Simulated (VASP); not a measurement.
# Yb (Fm-3m) in VASP: a series of runs, part 2 of 2

VASP 6.6.1. The steps go on from the part before.

### Step 5. Single point, r2SCAN

File POSCAR:

```
Yb
1.0
    0.0000000000      2.6096620394      2.6096620394
    2.6096620394      0.0000000000      2.6096620394
    2.6096620394      2.6096620394      0.0000000000
Yb
1
Direct
    0.0000000000      0.0000000000      0.0000000000
```

File INCAR.step1:

```
ALGO = Normal
EDIFF = 1E-4
ENCUT = 520
GGA = PE
ISMEAR = 0
LASPH = True
LCHARG = False
LREAL = False
LWAVE = True
NBANDS = 18
NELM = 80
PREC = Accurate
SIGMA = 1.0
```

File INCAR.step2:

```
ALGO = Normal
EDIFF = 1E-7
ENCUT = 520
ISIF = 2
ISMEAR = 0
ISTART = 1
LASPH = True
LCHARG = False
LMIXTAU = True
LREAL = False
LWAVE = False
METAGGA = R2SCAN
NBANDS = 18
NELM = 80
PREC = Accurate
SIGMA = 1.0
```

File KPOINTS:

```
k-points
0
Gamma
  10 10 10
```

Potentials or basis: VASP PAW PBE potentials, release 64 (Yb).

Started as:

```
> cat potpaw_PBE.64/Yb/POTCAR > POTCAR
> cp INCAR.step1 INCAR
> mpirun -np 1 vasp_std > vasp.out
> cp INCAR.step2 INCAR
> mpirun -np 1 vasp_std > vasp.out
```

OUTCAR:

```text
EDIFF = 1E-7
   ENCUT = 520
   ISIF = 2
   ISMEAR = 0
   ISTART = 1
   LASPH = True
   LREAL = False
   METAGGA = R2SCAN
   NELM = 80
   PREC = Accurate

 ion  position               nearest neighbor table
   1  0.000  0.000  0.000-

  LATTYP: Found a face centered cubic cell.
 ALAT       =     5.2193240788

  Lattice vectors:

 A1 = (   0.0000000000,   2.6096620394,   2.6096620394)
 A2 = (   2.6096620394,   0.0000000000,   2.6096620394)
 A3 = (   2.6096620394,   2.6096620394,   0.0000000000)

Analysis of symmetry for initial positions (statically):
=====================================================================
 Subroutine PRICEL returns:
 Original cell was already a primitive cell.

 Routine SETGRP: Setting up the symmetry group for a
 face centered cubic supercell.

 Subroutine GETGRP returns: Found 48 space group operations
 (whereof 48 operations were pure point group operations)
 out of a pool of 48 trial point group operations.

The static configuration has the point symmetry O_h .

Analysis of symmetry for dynamics (positions and initial velocities):
=====================================================================
 Subroutine PRICEL returns:
 Original cell was already a primitive cell.

 Routine SETGRP: Setting up the symmetry group for a
 face centered cubic supercell.

 Subroutine GETGRP returns: Found 48 space group operations
 (whereof 48 operations were pure point group operations)
 out of a pool of 48 trial point group operations.

The dynamic configuration has the point symmetry O_h .

 Subroutine INISYM returns: Found 48 space group operations
 (whereof 48 operations are pure point group operations),
 and found     1 'primitive' translations

----------------------------------------------------------------------------------------

                                     Primitive cell
[... 103 lines left out ...]
   EFERMI =   0.00;   METHOD = LEGACY
   ISMEAR =     0;   SIGMA  =   1.00  broadening in eV -4-tet -1-fermi 0-gaus
   EFERMI_NEDOS =   21; number of points for ismear=-14 and -15
   IALGO  =     38    algorithm
   IMIX   =      4    mixing-type and parameters
     AMIX     =   0.40;   BMIX     =  1.00
     AMIX_MAG =   1.60;   BMIX_MAG =  1.00
  volume/ion in A,a.u.               =      35.55       239.87
  Fermi-wavevector in a.u.,A,eV,Ry     =   1.436209  2.714041 28.064687  2.062696
  Thomas-Fermi vector in A             =   2.555423
   LORBIT       =      0    0 simple, 1 ext, 2 COOP (PROOUT), +10 PAW based schemes
   METAGGA = R2SCAN    functional components
   LHFCALC =     F    Hartree Fock is set to
   AEXX    =    0.0000 exact exchange contribution
   IVDW    =     0    specifies the selected vdW correction
   LEPSILON=     F    determine dielectric tensor
   LRPA    =     F    only Hartree local field effects (RPA)
 non-spin polarized calculation
 Gauss-broadening in eV      SIGMA  =   1.00
  energy-cutoff  :      520.00
  volume of cell :       35.55
 maximum number of plane-waves:       982
   NGX = 13   NGY = 13   NGZ = 13

 number of electron      24.0000014 magnetization

 Free energy of the ion-electron system (eV)
  ---------------------------------------------------
  ext. energy  EPLUGINS =         0.00000000
  ---------------------------------------------------
  free energy    TOTEN  =       -36.15016357 eV

  energy without entropy =      -34.95756350  energy(sigma->0) =      -35.55386354

 E-fermi :   1.5360     XC(G=0): -10.2575

 val. band max:        1.5337993763   @ k =  -0.4000   0.2000   0.1000
 cond. band min:       1.5392219790   @ k =  -0.4000   0.3000   0.1000
 fundamental gap:      0.0054226027
 Fermi energy:         1.5359739194

 k-point     1 :       0.0000    0.0000    0.0000
  band No.  band energies     occupation
      1     -52.4047      2.00000
      2     -23.8299      2.00000
      3     -23.8297      2.00000
      4     -23.8297      2.00000
      5      -3.8849      2.00000
      6       0.0906      1.95905
[... 481 lines left out ...]
      5      -0.5892      1.99735
      6       0.1500      1.95002
[... 10 lines left out ...]
     17       8.2001      0.00000
     18      10.8352      0.00000

 [... further k-points ...]

------------------------ aborting loop because EDIFF is reached ----------------------------------------

  FORCE on cell =-STRESS in cart. coord.  units (eV):
  Direction    XX          YY          ZZ          XY          YZ          ZX
  --------------------------------------------------------------------------------------
  -------------------------------------------------------------------------------------
  Total       -0.0029557     -0.0029557     -0.0029557      0.0000000     -0.0000000     -0.0000000
  in kB       -0.1332254     -0.1332254     -0.1332254      0.0000000     -0.0000000     -0.0000000
  external PRESSURE =      -0.1332254 kB  Pullay stress =       0.0000000 kB

 VOLUME and BASIS-vectors are now :
 -----------------------------------------------------------------------------
  energy-cutoff  :      520.00
  volume of cell :       35.55
      direct lattice vectors                 reciprocal lattice vectors
     0.000000000  2.609662039  2.609662039    -0.191595690  0.191595690  0.191595690
     2.609662039  0.000000000  2.609662039     0.191595690 -0.191595690  0.191595690
     2.609662039  2.609662039  0.000000000     0.191595690  0.191595690 -0.191595690

 POSITION                                       TOTAL-FORCE (eV/Angst)
 -----------------------------------------------------------------------------------
      0.00000      0.00000      0.00000        -0.000000      0.000000      0.000000
 -----------------------------------------------------------------------------------
    total drift:                               -0.000000     -0.000000     -0.000000

  FREE ENERGIE OF THE ION-ELECTRON SYSTEM (eV)
  ---------------------------------------------------
  free  energy   TOTEN  =       -36.1501635719 eV

  energy  without entropy=      -34.9575635039  energy(sigma->0) =      -35.55386354
```

OUTCAR.step1:

```text
EDIFF = 1E-4
   ENCUT = 520
   GGA = PE
   ISMEAR = 0
   LASPH = True
   LREAL = False
[... 718 lines left out ...]

 POSITION                                       TOTAL-FORCE (eV/Angst)
 -----------------------------------------------------------------------------------
      0.00000      0.00000      0.00000         0.000000      0.000000      0.000000
 -----------------------------------------------------------------------------------
    total drift:                               -0.000000     -0.000000     -0.000000

  FREE ENERGIE OF THE ION-ELECTRON SYSTEM (eV)
  ---------------------------------------------------
  free  energy   TOTEN  =        -4.1885978172 eV

  energy  without entropy=       -2.9842540546  energy(sigma->0) =       -3.58642594
```

Run time: 83 s. Hardware: 1 thread of Intel Xeon 6975P-C (Granite Rapids), shared host; peak memory 0.19 GiB.

Results:

```
Free energy            : -36.1502 eV
Pressure               : 0.0 GPa
Band gap on the k mesh : zero (bands 12 and 13 overlap by 0.02 eV)
```

Caveat: so wide a smearing shifts energies and pressures; the PAW data sets were made with another functional, which shifts forces and pressure a little; spin-orbit coupling is left out, which moves the levels of the heavy elements.

### Step 6. Single point, r2SCAN

POSCAR is that of step 5.

File INCAR.step1:

```
PREC = Accurate
ENCUT = 520
ISMEAR = 1
SIGMA = 0.01
LREAL = F
LASPH = T
NELM = 100
NBANDS = 18
GGA = PE
ALGO = Normal
EDIFF = 1E-4
LWAVE = T
LCHARG = F
```

File INCAR.step2:

```
PREC = Accurate
ENCUT = 520
EDIFF = 1E-6
ISMEAR = 1
SIGMA = 0.01
LREAL = F
LASPH = T
NELM = 100
ALGO = Normal
ISIF = 2
LWAVE = F
LCHARG = F
METAGGA = R2SCAN
LMIXTAU = T
NBANDS = 18
ISTART = 1
```

File KPOINTS:

```
regular mesh
0
Gamma
  10 10 10
```

Potentials or basis: VASP PAW PBE potentials, release 64 (Yb).

Started as:

```
> cat potpaw_PBE.64/Yb/POTCAR > POTCAR
> cp INCAR.step1 INCAR
> mpirun -np 1 vasp_std > vasp.out
> cp INCAR.step2 INCAR
> mpirun -np 1 vasp_std > vasp.out
```

OUTCAR:

```text
PREC = Accurate
   ENCUT = 520
   EDIFF = 1E-6
   ISMEAR = 1
   LREAL = F
   LASPH = T
   NELM = 100
   ISIF = 2
   METAGGA = R2SCAN
   ISTART = 1

 ion  position               nearest neighbor table
   1  0.000  0.000  0.000-

  LATTYP: Found a face centered cubic cell.
 ALAT       =     5.2193240788

  Lattice vectors:

 A1 = (   0.0000000000,   2.6096620394,   2.6096620394)
[... 672 lines left out ...]
      6       1.1801      2.00000
[... 10 lines left out ...]
     17       8.4391      0.00000
     18      10.9886      0.00000

 [... further k-points ...]

------------------------ aborting loop because EDIFF is reached ----------------------------------------

  FORCE on cell =-STRESS in cart. coord.  units (eV):
  Direction    XX          YY          ZZ          XY          YZ          ZX
  --------------------------------------------------------------------------------------
  -------------------------------------------------------------------------------------
  Total       -0.1332783     -0.1332783     -0.1332783     -0.0000000      0.0000000      0.0000000
  in kB       -6.0074073     -6.0074073     -6.0074073     -0.0000000      0.0000000      0.0000000
  external PRESSURE =      -6.0074073 kB  Pullay stress =       0.0000000 kB

 VOLUME and BASIS-vectors are now :
 -----------------------------------------------------------------------------
  energy-cutoff  :      520.00
  volume of cell :       35.55
      direct lattice vectors                 reciprocal lattice vectors
     0.000000000  2.609662039  2.609662039    -0.191595690  0.191595690  0.191595690
     2.609662039  0.000000000  2.609662039     0.191595690 -0.191595690  0.191595690
     2.609662039  2.609662039  0.000000000     0.191595690  0.191595690 -0.191595690

 POSITION                                       TOTAL-FORCE (eV/Angst)
 -----------------------------------------------------------------------------------
      0.00000      0.00000      0.00000         0.000000      0.000000      0.000000
 -----------------------------------------------------------------------------------
    total drift:                               -0.000000     -0.000000     -0.000000

  FREE ENERGIE OF THE ION-ELECTRON SYSTEM (eV)
  ---------------------------------------------------
  free  energy   TOTEN  =       -35.5308684847 eV

  energy  without entropy=      -35.5309288814  energy(sigma->0) =      -35.53088862
```

OUTCAR.step1:

```text
PREC = Accurate
   ENCUT = 520
   ISMEAR = 1
   LREAL = F
   LASPH = T
[... 719 lines left out ...]

 POSITION                                       TOTAL-FORCE (eV/Angst)
 -----------------------------------------------------------------------------------
      0.00000      0.00000      0.00000        -0.000000     -0.000000      0.000000
 -----------------------------------------------------------------------------------
    total drift:                               -0.000000     -0.000000     -0.000000

  FREE ENERGIE OF THE ION-ELECTRON SYSTEM (eV)
  ---------------------------------------------------
  free  energy   TOTEN  =        -3.5675848864 eV

  energy  without entropy=       -3.5676352661  energy(sigma->0) =       -3.56760168
```

OSZICAR.step1:

```text
N       E                     dE             d eps       ncg     rms          rms(c)
DAV:   1     0.114789614611E+03    0.11479E+03   -0.87042E+03  2152   0.893E+03
[... 47 lines left out ...]
DAV:  49    -0.588463783383E+01   -0.22615E+00   -0.14291E+01  1850   0.474E+01    0.756E+01
DAV:  50    -0.567378028527E+01    0.21086E+00   -0.41485E+00  1848   0.469E+01    0.742E+01
DAV:  51    -0.400852093250E+01    0.16653E+01   -0.17234E+01  2428   0.737E+01    0.117E+01
DAV:  52    -0.357293616322E+01    0.43558E+00   -0.86770E-01  2594   0.156E+01    0.176E+00
DAV:  53    -0.356794846872E+01    0.49877E-02   -0.31833E-02  3186   0.843E+00    0.187E+00
DAV:  54    -0.356753649877E+01    0.41197E-03   -0.38284E-03  2962   0.173E+00    0.829E-01
DAV:  55    -0.356758488644E+01   -0.48388E-04   -0.21400E-04  1930   0.156E-01
   1 F= -.35675849E+01 E0= -.35676017E+01  d E =0.503797E-04
```

Run time: 2.6 min. Hardware: 1 thread of Intel Xeon 6975P-C (Granite Rapids), shared host; peak memory 0.19 GiB.

What came out:

```yaml
Free_energy: -35.5309 eV
Pressure: -0.6 GPa
```

Caveat: the PAW data sets were made with another functional, which shifts forces and pressure a little; spin-orbit coupling is left out, which moves the levels of the heavy elements.

### Step 7. Summary

| smearing | gap on the mesh (eV) | pressure (GPa) |
| --- | --- | --- |
| gaussian 0.2 eV | - | -0.4 |
| gaussian 0.3 eV | - | 1.0 |
| gaussian 0.6 eV | none | -0.1 |
| gaussian 1 eV | none | 0.0 |
| methfessel-paxton 0.01 eV | - | -0.6 |

Alike in all rows: task single point; level r2SCAN; potentials or basis VASP PAW PBE potentials, release 64 (Yb); no spin polarisation; cell as given; k mesh 10 × 10 × 10; cutoff (eV) 520.

Caveats: the PAW data sets were made with another functional, which shifts forces and pressure a little; spin-orbit coupling is left out, which moves the levels of the heavy elements; so wide a smearing shifts energies and pressures (at least some runs).

Total energies depend on the potentials used, so only differences within one code and one set of settings carry meaning.

The gap in the log of VASP goes by the Fermi energy; the results here count the filled bands.